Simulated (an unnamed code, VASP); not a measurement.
**Two plane-wave programs on BN**

```
B N
1.0
     0.00000    1.87701    1.66043
     1.87701    0.00000    1.66043
     1.87701    1.87701    0.00000
B N
1 1
Direct
  0.00000 0.00000 0.00000
  0.75000 0.75000 0.75000
```

Change from the starting cell: strain +0.040 along x and y, -0.080 along z, atoms carried along.

Alike in both runs: task single point; functional r2SCAN; k mesh 12 × 12 × 12; occupations gaussian, width 0.05 eV; no spin polarisation.

|  | VASP | unnamed code |
| --- | --- | --- |
| version | VASP 6.6.1 | unnamed code |
| potentials or method | VASP PAW PBE potentials, release 64 (B_h, N_h) | scalar-relativistic, plane waves, PAW |
| plane-wave cutoff (eV) | 1460 | 500 |
| valence electrons in the cell | 8 | 8 |

```tsv
	VASP	unnamed code	unnamed code less VASP
gap on the k mesh at the Fermi level (eV)	3.05	3.06	+0.009
least direct gap on the mesh (eV)	8.48	8.50	+0.020
pressure (GPa)	1.2	1.7	+0.44
traceless stress, the component that is largest in VASP (GPa)	44.40	44.27	-0.130
```

VASP's potentials were made for PBE, not for r2SCAN.

Cost of the runs:

|  | VASP | unnamed code |
| --- | --- | --- |
| wall time | not given | 2.2 s |
| run on | 1 core | 2 threads |
| processor | Intel Xeon Platinum 8488C (Sapphire Rapids) | virtual AMD Turin (Zen 5) |
| launch command | `mpirun -np 1 vasp_std > vasp.out` | `dft run input.yaml --threads 2 --pin off --max-ram 5120MiB --backend cpu --events-out ev --progress --plain --runs-dir out` |

Each time is that of a single run on a shared host, so it is rough. A time includes anything else that the run computed. The unnamed code was a development build. These times show the scale of the cost.
